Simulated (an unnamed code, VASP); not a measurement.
## MnNiB3 in VASP and in the unnamed code

```
Mn Ni B
1.0
     3.49439    0.00000    0.00000
    -1.74720    3.02623    0.00000
     0.00000    0.00000    5.08587
Mn Ni B
1 1 3
Direct
  0.00000 0.00000 0.00000
  0.00000 0.00000 0.50000
  0.50000 0.00000 0.50000
  0.00000 0.50000 0.50000
  0.50000 0.50000 0.50000
```

Alike in both runs: task single point; functional PBE; k mesh 6 × 6 × 4; occupations gaussian, width 0.1 eV; collinear spin.

|  | VASP | unnamed code |
| --- | --- | --- |
| version | VASP 6.6.1 | unnamed code |
| potentials or method | VASP PAW PBE potentials, release 64 (Mn_pv, Ni, B) | scalar-relativistic, plane waves, PAW |
| plane-wave cutoff (eV) | 520 | 420 |
| valence electrons in the cell | 32 | 42 |

```tsv
	VASP	unnamed code	unnamed code less VASP
gap on the k mesh at the Fermi level (eV)	none	none	-
net moment per atom (μB)	0.75	0.75	0.000
size of the moment on the site where the two differ most (μB)	3.90	3.83	-0.071
```

Site moments also hang on the region over which each program counts them. A gap of «none» marks a metal or a gap that the smearing closes. VASP's potentials hold 32 valence electrons a cell and the unnamed code's 42, so a difference there can come from the potentials and not from the codes.

Cost of the runs:

- unnamed code: 13 s of wall time on 1 thread of an Intel Xeon at 2.5 GHz (Skylake/Cascade Lake), started by `dft run input.yaml --threads 1 --pin off --max-ram 2560MiB --backend cpu --events-out ev --progress --plain --runs-dir out`.

Each run was timed once on a host shared with other jobs, which can slow it. A time includes anything else that the run computed. The unnamed code was a development build.
